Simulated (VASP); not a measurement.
# RaSe (F-43m) in VASP: notebook

Aim: see how the results for RaSe move with the level of theory and the settings. Levels: r2SCAN, PBE. Tasks: single point.

Program: VASP 6.6.1. These are calculated values, not measurements. Logs are shortened: lines on timing, memory, paths and dates and some standing lists are left out, and cuts for length are marked.

### 1 The cell of the first run

The structure is cubic, space group F-43m (No. 216). The conventional cell has a = 7.529 Å, b = 7.529 Å, c = 7.529 Å, α = 90.00°, β = 90.00°, γ = 90.00°. Within 4.3 Å of Ra (site symmetry -43m) lie 4 Se at 3.26 Å. Se (site symmetry -43m) has 4 Ra at 3.26 Å within 4.3 Å.

### 2 Single point, r2SCAN

POSCAR

```
RaSe
1.0
    0.0000000000      3.7645296017      3.7645296017
    3.7645296017      0.0000000000      3.7645296017
    3.7645296017      3.7645296017      0.0000000000
Ra Se
1 1
Direct
    0.0000000000      0.0000000000      0.0000000000
    0.2500000000      0.2500000000      0.2500000000
```

INCAR.step1

```
SYSTEM = RaSe
  PREC = Accurate
  ENCUT = 550
  ISMEAR = 0
  SIGMA = 0.05
  LREAL = .False.
  LASPH = .True.
  NELM = 120
  NBANDS = 15
  GGA = PE
  ALGO = Normal
  EDIFF = 1E-5
  LWAVE = .True.
  LCHARG = .False.
  GGA_COMPAT = .False.
```

INCAR.step2

```
SYSTEM = RaSe
  PREC = Accurate
  ENCUT = 550
  EDIFF = 1E-6
  ISMEAR = 0
  SIGMA = 0.05
  LREAL = .False.
  LASPH = .True.
  NELM = 120
  ALGO = Normal
  ISIF = 2
  LWAVE = .False.
  LCHARG = .False.
  METAGGA = R2SCAN
  LMIXTAU = .True.
  NBANDS = 15
  ISTART = 1
  GGA_COMPAT = .False.
```

KPOINTS

```
regular mesh
0
Gamma
  8 8 8
  0 0 0
```

Potentials or basis: VASP PAW PBE potentials, release 64 (Ra_sv, Se).

Started as:

```sh
$ cat potpaw_PBE.64/Ra_sv/POTCAR potpaw_PBE.64/Se/POTCAR > POTCAR
$ cp INCAR.step1 INCAR
$ mpirun -np 1 vasp_std > vasp.out
$ cp INCAR.step2 INCAR
$ mpirun -np 1 vasp_std > vasp.out
```

OUTCAR:

```text
SYSTEM = RaSe
   PREC = Accurate
   ENCUT = 550
   EDIFF = 1E-6
   ISMEAR = 0
   LREAL = .False.
   LASPH = .True.
   NELM = 120
   ISIF = 2
   METAGGA = R2SCAN
   ISTART = 1

 ion  position               nearest neighbor table
   1  0.000  0.000  0.000-
   2  0.250  0.250  0.250-

  LATTYP: Found a face centered cubic cell.
 ALAT       =     7.5290592034

  Lattice vectors:

 A1 = (   0.0000000000,   3.7645296017,   3.7645296017)
 A2 = (   3.7645296017,   0.0000000000,   3.7645296017)
 A3 = (   3.7645296017,   3.7645296017,   0.0000000000)

Analysis of symmetry for initial positions (statically):
=====================================================================
 Subroutine PRICEL returns:
 Original cell was already a primitive cell.

 Routine SETGRP: Setting up the symmetry group for a
 face centered cubic supercell.

 Subroutine GETGRP returns: Found 24 space group operations
 (whereof 24 operations were pure point group operations)
 out of a pool of 48 trial point group operations.

The static configuration has the point symmetry T_d .

Analysis of symmetry for dynamics (positions and initial velocities):
=====================================================================
 Subroutine PRICEL returns:
 Original cell was already a primitive cell.

 Routine SETGRP: Setting up the symmetry group for a
 face centered cubic supercell.

 Subroutine GETGRP returns: Found 24 space group operations
 (whereof 24 operations were pure point group operations)
 out of a pool of 48 trial point group operations.

The dynamic configuration has the point symmetry T_d .

 Subroutine INISYM returns: Found 24 space group operations
 (whereof 24 operations are pure point group operations),
 and found     1 'primitive' translations

----------------------------------------------------------------------------------------

                                     Primitive cell

  volume of cell :     106.6994

  direct lattice vectors                    reciprocal lattice vectors
     0.000000000  3.764529602  3.764529602    -0.132818719  0.132818719  0.132818719
     3.764529602  0.000000000  3.764529602     0.132818719 -0.132818719  0.132818719
     3.764529602  3.764529602  0.000000000     0.132818719  0.132818719 -0.132818719

  length of vectors
     5.323848819  5.323848819  5.323848819     0.230048770  0.230048770  0.230048770

  position of ions in fractional coordinates (direct lattice)
     0.000000000  0.000000000  0.000000000
     0.250000000  0.250000000  0.250000000

  ion indices of the primitive-cell ions
   primitive index   ion index
                 1           1
                 2           2

----------------------------------------------------------------------------------------

 KPOINTS: regular mesh

Automatic generation of k-mesh.
 Grid dimensions read from file:
 generate k-points for:    8    8    8

 Generating k-lattice:

  Cartesian coordinates                     Fractional coordinates (reciprocal lattice)
    -0.016602340  0.016602340  0.016602340     0.125000000  0.000000000  0.000000000
     0.016602340 -0.016602340  0.016602340     0.000000000  0.125000000  0.000000000
     0.016602340  0.016602340 -0.016602340     0.000000000  0.000000000  0.125000000

  Length of vectors
     0.028756096  0.028756096  0.028756096

  Shift w.r.t. Gamma in fractional coordinates (k-lattice)
     0.000000000  0.000000000  0.000000000

 Subroutine IBZKPT returns following result:
 ===========================================

 Found     29 irreducible k-points:

 Following reciprocal coordinates:
            Coordinates               Weight
  0.000000  0.000000  0.000000      1.000000
  0.125000  0.000000  0.000000      8.000000
  0.250000  0.000000  0.000000      8.000000
  0.375000  0.000000  0.000000      8.000000
  0.500000  0.000000  0.000000      4.000000
  0.125000  0.125000  0.000000      6.000000
[... 16 lines left out ...]
  0.500000  0.250000  0.125000     48.000000
 -0.375000  0.250000  0.125000     24.000000
 [... further k-points ...]
   k-points           NKPTS =     29   k-points in BZ     NKDIM =     29   number of bands    NBANDS=     15
   number of dos      NEDOS =    301   number of ions     NIONS =      2
   total plane-waves  NPLWV =  74088
   dimension x,y,z NGX =    42 NGY =   42 NGZ =   42
   dimension x,y,z NGXF=    84 NGYF=   84 NGZF=   84
   ions per type =               1   1
   NGX,Y,Z   is equivalent  to a cutoff of  13.12, 13.12, 13.12 a.u.
   NGXF,Y,Z  is equivalent  to a cutoff of  26.23, 26.23, 26.23 a.u.
 SYSTEM =  RaSe
   PREC   = accura    normal or accurate (medium, high low for compatibility)
   ISTART =      1    job   : 0-new  1-cont  2-samecut
   ICHARG =      0    charge: 1-file 2-atom 10-const
   ISPIN  =      1    spin polarized calculation?
   LNONCOLLINEAR =      F non collinear calculations
   LSORBIT =      F    spin-orbit coupling
   LASPH  =      T    aspherical Exc in radial PAW
   ENCUT  =  550.0 eV  40.42 Ry    6.36 a.u.  10.18 10.18 10.18*2*pi/ulx,y,z
   NELM   =    120;   NELMIN=  2; NELMDL=  0     # of ELM steps
   EDIFF  = 0.1E-05   stopping-criterion for ELM
   LREAL  =      F    real-space projection
   EDIFFG = 0.1E-04   stopping-criterion for IOM
   NSW    =      0    number of steps for IOM
   IBRION =     -1    ionic relax: 0-MD 1-quasi-New 2-CG
   NFREE  =      0    steps in history (QN), initial steepest desc. (CG)
   ISIF   =      2    stress and relaxation
   ISYM   =      2    0-nonsym 1-usesym 2-fastsym
   POTIM  = 0.5000    time-step for ionic-motion
   TEBEG  =    0.0;   TEEND  =   0.0 temperature during run
   PSTRESS=    0.0 pullay stress
   NELECT =      16.0000    total number of electrons
   NUPDOWN=      -1.0000    fix difference up-down
   EMIN   =  10.00;   EMAX   =-10.00  energy-range for DOS
[... 5 lines left out ...]
     AMIX     =   0.40;   BMIX     =  1.00
     AMIX_MAG =   1.60;   BMIX_MAG =  1.00
  volume/ion in A,a.u.               =      53.35       360.02
  Fermi-wavevector in a.u.,A,eV,Ry     =   0.869749  1.643588 10.292317  0.756464
  Thomas-Fermi vector in A             =   1.988616
   LORBIT       =      0    0 simple, 1 ext, 2 COOP (PROOUT), +10 PAW based schemes
   METAGGA = R2SCAN    functional components
   LHFCALC =     F    Hartree Fock is set to
   AEXX    =    0.0000 exact exchange contribution
   IVDW    =     0    specifies the selected vdW correction
   LEPSILON=     F    determine dielectric tensor
   LRPA    =     F    only Hartree local field effects (RPA)
 non-spin polarized calculation
 Gauss-broadening in eV      SIGMA  =   0.05
  energy-cutoff  :      550.00
  volume of cell :      106.70
 maximum number of plane-waves:      3156
 NGX is ok and might be reduce to    42
   NGX = 21   NGY = 21   NGZ = 21

 number of electron      16.0000001 magnetization

 Free energy of the ion-electron system (eV)
  ---------------------------------------------------
  ext. energy  EPLUGINS =         0.00000000
  ---------------------------------------------------
  free energy    TOTEN  =       -82.66926266 eV

  energy without entropy =      -82.66926266  energy(sigma->0) =      -82.66926266

 E-fermi :   0.2342     XC(G=0):  -7.3652

 val. band max:       -0.0328472529   @ k =  -0.2500   0.5000   0.2500
 cond. band min:       2.2865520258   @ k =   0.0000   0.0000   0.0000
 fundamental gap:      2.3193992788
 Fermi energy:         0.2341615268

 k-point     1 :       0.0000    0.0000    0.0000
  band No.  band energies     occupation
      1     -29.1846      2.00000
      2     -10.7675      2.00000
      3     -10.5167      2.00000
      4     -10.5167      2.00000
      5     -10.5167      2.00000
      6      -0.6459      2.00000
      7      -0.6459      2.00000
      8      -0.6459      2.00000
      9       2.2866      0.00000
     10       5.4860      0.00000
     11       5.4860      0.00000
     12       6.8652      0.00000
     13       6.8652      0.00000
     14       6.8652      0.00000
     15       9.4840      0.00000

 k-point     2 :       0.1250    0.0000    0.0000
  band No.  band energies     occupation
      1     -29.1838      2.00000
      2     -11.0399      2.00000
      3     -10.5225      2.00000
      4     -10.5225      2.00000
      5     -10.2372      2.00000
      6      -0.7187      2.00000
      7      -0.6091      2.00000
      8      -0.6091      2.00000
      9       2.6381      0.00000
     10       5.3011      0.00000
     11       5.3011      0.00000
     12       6.6471      0.00000
     13       7.2715      0.00000
     14       7.2715      0.00000
     15       8.6724      0.00000

 k-point     3 :       0.2500    0.0000    0.0000
  band No.  band energies     occupation
      1     -29.1819      2.00000
      2     -11.3429      2.00000
      3     -10.5362      2.00000
      4     -10.5362      2.00000
      5      -9.9194      2.00000
      6      -0.7944      2.00000
      7      -0.5227      2.00000
      8      -0.5227      2.00000
      9       3.4115      0.00000
     10       5.1522      0.00000
     11       5.1522      0.00000
     12       6.2709      0.00000
     13       7.3083      0.00000
     14       7.7131      0.00000
     15       7.7131      0.00000
[... 343 lines left out ...]
 k-point    23 :       0.5000    0.2500    0.1250
  band No.  band energies     occupation
      1     -29.1789      2.00000
      2     -11.6113      2.00000
      3     -10.6178      2.00000
      4     -10.5690      2.00000
      5      -9.5558      2.00000
      6      -0.8420      2.00000
      7      -0.4048      2.00000
      8      -0.2844      2.00000
      9       3.9721      0.00000
     10       4.6841      0.00000
     11       5.6684      0.00000
     12       5.9794      0.00000
     13       7.1741      0.00000
     14       7.7078      0.00000
     15       7.9491      0.00000

 k-point    24 :      -0.3750    0.2500    0.1250
  band No.  band energies     occupation
      1     -29.1783      2.00000
      2     -11.6587      2.00000
      3     -10.6301      2.00000
      4     -10.5764      2.00000
      5      -9.4938      2.00000
      6      -0.7596      2.00000
      7      -0.4400      2.00000
      8      -0.2433      2.00000
      9       3.8879      0.00000
     10       4.7860      0.00000
     11       5.6149      0.00000
     12       6.0102      0.00000
     13       7.0727      0.00000
     14       7.6476      0.00000
     15       8.4993      0.00000

 [... further k-points ...]

------------------------ aborting loop because EDIFF is reached ----------------------------------------

  FORCE on cell =-STRESS in cart. coord.  units (eV):
  Direction    XX          YY          ZZ          XY          YZ          ZX
  --------------------------------------------------------------------------------------
  -------------------------------------------------------------------------------------
  Total       -0.0512480     -0.0512480     -0.0512480      0.0000000      0.0000000      0.0000000
  in kB       -0.7695291     -0.7695291     -0.7695291      0.0000000      0.0000000      0.0000000
  external PRESSURE =      -0.7695291 kB  Pullay stress =       0.0000000 kB

 VOLUME and BASIS-vectors are now :
 -----------------------------------------------------------------------------
  energy-cutoff  :      550.00
  volume of cell :      106.70
      direct lattice vectors                 reciprocal lattice vectors
     0.000000000  3.764529602  3.764529602    -0.132818719  0.132818719  0.132818719
     3.764529602  0.000000000  3.764529602     0.132818719 -0.132818719  0.132818719
     3.764529602  3.764529602  0.000000000     0.132818719  0.132818719 -0.132818719

 POSITION                                       TOTAL-FORCE (eV/Angst)
 -----------------------------------------------------------------------------------
      0.00000      0.00000      0.00000        -0.000000     -0.000000     -0.000000
      1.88226      1.88226      1.88226         0.000000      0.000000      0.000000
 -----------------------------------------------------------------------------------
    total drift:                                0.000000      0.000000      0.000000

  FREE ENERGIE OF THE ION-ELECTRON SYSTEM (eV)
  ---------------------------------------------------
  free  energy   TOTEN  =       -82.6692626559 eV

  energy  without entropy=      -82.6692626559  energy(sigma->0) =      -82.66926266
```

It took 9.4 min on 1 thread of Intel Xeon 8259CL, shared host; peak memory 0.33 GiB.

What came out:

```yaml
Free_energy: -82.6693 eV
Pressure: -0.1 GPa
Band_gap_on_the_k_mesh: 2.32 eV (least direct gap 2.93 eV)
```

Caveat: the PAW data sets were made with another functional, which shifts forces and pressure a little; spin-orbit coupling is left out, which moves the levels of the heavy elements. A k mesh can miss the band edges.

### 3 Single point, PBE (54.60 Å³/atom)

This run uses another cell than the first one, of 54.60 Å³/atom.

INCAR

```
ALGO = Normal
EDIFF = 1E-6
ENCUT = 500
GGA = PE
GGA_COMPAT = F
ISIF = 2
ISMEAR = 0
LASPH = T
LCHARG = F
LREAL = F
LWAVE = F
NBANDS = 15
NELM = 120
PREC = Accurate
SIGMA = 0.05
```

KPOINTS

```
k-points
0
Gamma
  4 4 4
```

POSCAR

```
RaSe
1.0
    0.0000000000      3.7936292455      3.7936292455
    3.7936292455      0.0000000000      3.7936292455
    3.7936292455      3.7936292455      0.0000000000
Ra Se
1 1
Direct
    0.0000000000      0.0000000000      0.0000000000
    0.2500000000      0.2500000000      0.2500000000
```

Potentials or basis: VASP PAW PBE potentials, release 64 (Ra_sv, Se).

Started as:

```sh
$ cat potpaw_PBE.64/Ra_sv/POTCAR potpaw_PBE.64/Se/POTCAR > POTCAR
$ mpirun -np 1 vasp_std > vasp.out
```

Run time: 23 s. Hardware: 1 thread of Intel Xeon Platinum 8259CL at 2.50GHz (Skylake/Cascade Lake), shared host; peak memory 0.24 GiB.

It converged, with:

| Quantity | Value |
| --- | --- |
| Free energy | -8.2236 eV |
| Pressure | -0.5 GPa |
| Band gap on the k mesh | 1.96 eV (least direct gap 2.54 eV) |

Levels at points of the mesh, in eV from the valence-band top:
| k point | band 5 | band 6 | band 7 | band 8 | band 9 | band 10 | band 11 | band 12 |
| --- | --- | --- | --- | --- | --- | --- | --- | --- |
| (0.00, 0.00, 0.00) | -10.26 | -0.58 | -0.58 | -0.58 | 1.96 | 4.95 | 4.95 | 6.37 |
| (0.50, 0.00, 0.00) | -9.38 | -0.69 | -0.35 | -0.35 | 4.07 | 4.48 | 5.01 | 5.01 |
| (0.50, 0.50, 0.00) | -9.18 | -1.11 | -0.01 | -0.01 | 3.30 | 4.22 | 6.05 | 6.05 |

Caveat: spin-orbit coupling is left out, which moves the levels of the heavy elements. A k mesh can miss the band edges.
